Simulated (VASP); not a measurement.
# NbSi2: single point with PBE

NbSi2:

```xyz
9
Lattice="4.8124 0.0000 0.0000 -2.4062 4.1677 0.0000 0.0000 0.0000 6.6148" Properties=species:S:1:pos:R:3 pbc="T T T"
Nb    2.4062    0.0000    3.3074
Nb    1.2031    2.0838    5.5123
Nb   -1.2031    2.0838    1.1025
Si    0.0000    1.3272    3.3074
Si    3.6630    0.6636    5.5123
Si    1.2568    3.5041    1.1025
Si    2.4062    2.8405    3.3074
Si   -1.2568    3.5041    5.5123
Si    1.1494    0.6636    1.1025
```

| Property | Result |
| --- | --- |
| Program | VASP 6.6.1 |
| Task | single point |
| Functional | PBE |
| Potentials or basis | VASP PAW PBE potentials, release 64 (Nb_sv, Si) |
| Cutoff | 520 eV |
| k mesh | 12 × 12 × 6 |
| Occupations | gaussian, width 0.1 eV |
| Spin | no spin polarisation |

```
Pressure               : -0.3 GPa
Band gap on the k mesh : zero (an odd number of electrons rules out a gap without spin polarisation)
```

Levels at points of the mesh, in eV from the Fermi level:
| k point | band 30 | band 31 | band 32 | band 33 | band 34 | band 35 |
| --- | --- | --- | --- | --- | --- | --- |
| (0.00, 0.00, 0.00) | -1.92 | -1.92 | -1.04 | 0.77 | 3.14 | 3.18 |
| (0.50, 0.00, 0.00) | -0.70 | -0.12 | 0.01 | 0.76 | 1.18 | 1.54 |
| (0.00, 0.00, 0.50) | -1.38 | -1.38 | 0.94 | 0.94 | 2.69 | 2.69 |
| (0.50, 0.00, 0.50) | -1.66 | -0.62 | -0.26 | 1.40 | 1.78 | 2.27 |

Run time: 7.9 min on 1 thread of AMD EPYC 7R13 Processor (Zen 3), with other jobs on the host, peak memory 0.41 GiB.

Caveat: an odd number of electrons without spin polarisation forces a metal; a magnetic or distorted state may lie lower.
